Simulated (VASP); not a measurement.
A run of VASP 6.6.1 is set up as follows.

INCAR

```
ALGO     = Fast           # electronic algorithm
EDIFF    = 1E-7           # SCF threshold, eV
ENCUT    = 520            # plane-wave cutoff, eV
ISIF     = 2              # what is computed and relaxed
ISMEAR   = 0              # smearing method
LASPH    = True           # aspherical terms in the spheres
LCHARG   = True           # write CHGCAR
LELF     = True           # ELF
LREAL    = False          # projectors in reciprocal space
LVHAR    = True         
LWAVE    = False          # write WAVECAR
NBANDS   = 24             # bands
NELM     = 60             # most SCF steps
PREC     = Accurate       # precision mode
SIGMA    = 0.1            # smearing width, eV
```

KPOINTS

```
k-points
0
Gamma
  12 12 4
```

Contents of POSCAR:

```
Ca3Mg
1.0
    3.6900441456      0.0000000000      0.0000000000
   -1.8450220728      3.1956719712      0.0000000000
    0.0000000000      0.0000000000     11.6291327915
Ca Mg
3 1
Direct
    0.6666666667      0.3333333333      0.0000000000
    0.0000000000      0.0000000000      0.2704418207
    0.0000000000      0.0000000000      0.7295581793
    0.6666666667      0.3333333333      0.5000000000
```

Potentials or basis: VASP PAW LDA potentials, release 64 (Ca_sv, Mg).

Run with:

```bash
$ cat potpaw_LDA.64/Ca_sv/POTCAR potpaw_LDA.64/Mg/POTCAR > POTCAR
$ mpirun -np 1 vasp_std > vasp.out
```

Q: Estimate the pressure.

A: -0.1 GPa.

Q: What does it give for the largest force?

A: 0.017 eV/Å.

Q: What does it give for the band gap on the k mesh?

A: Zero (bands 16 and 17 overlap by 0.28 eV).

Forces on the atoms (eV/Å):
```
Ca   0.000  0.000  0.000
Ca   0.000  0.000  0.017
Ca   0.000  0.000 -0.017
Mg   0.000  0.000  0.000
```

The LDA single point behind this (4 atoms in its input) took 2.5 min of wall time on one MPI rank of Intel Xeon 6975P-C (Granite Rapids). The host was shared with other jobs.
